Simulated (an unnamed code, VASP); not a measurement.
## Two plane-wave programs on SnH7

```
CELL_PARAMETERS angstrom
0.00000 2.94974 2.94974
2.94974 0.00000 2.94974
2.94974 2.94974 0.00000
ATOMIC_POSITIONS crystal
Sn 0.00000 0.00000 0.00000
H 0.50000 0.50000 0.50000
H 0.50000 0.00000 0.00000
H 0.50000 0.00000 0.50000
H 0.00000 0.50000 0.50000
H 0.00000 0.50000 0.00000
H 0.50000 0.50000 0.00000
H 0.00000 0.00000 0.50000
```

Change from the starting cell: species swapped into the CuPt7 type (Fm-3m, No. 225).

Alike in both runs: task relaxation of cell and atoms; functional PBE; k mesh 12 × 12 × 12; occupations gaussian, width 0.1 eV; no spin polarisation.

|  | VASP | unnamed code |
| --- | --- | --- |
| version | VASP 6.6.1 | unnamed code |
| potentials or method | VASP PAW PBE potentials, release 64 (Sn_d, H) | scalar-relativistic, plane waves, PAW |
| plane-wave cutoff (eV) | 600 | 420 |
| valence electrons in the cell | 21 | 21 |

VASP gave:

| Item | Value |
| --- | --- |
| gap on the k mesh at the Fermi level, each at its own relaxed structure (eV) | none |
| relaxed volume (Å³/atom) | 6.40 |
| relaxed length of the cell vector where the two differ most in proportion (Å) | 4.168 |

Problem. What did the unnamed code give for the same quantities?

Solution. gap on the k mesh at the Fermi level, each at its own relaxed structure (eV): none; relaxed volume (Å³/atom): 6.39; relaxed length of the cell vector where the two differ most in proportion (Å): 4.167.

A gap of «none» marks a metal or a gap that the smearing closes.

Time and hardware:

- unnamed code: 11 s of wall time on 1 thread of an Intel Xeon 6975P-C (Granite Rapids), started by `dft run input.yaml --threads 1 --pin off --max-ram 2048MiB --backend cpu --events-out ev --progress --plain --runs-dir out`.

Each run was timed once on a host shared with other jobs, which can slow it. The unnamed code's time covers its whole relaxation, of 4 steps. The unnamed code was a development build.
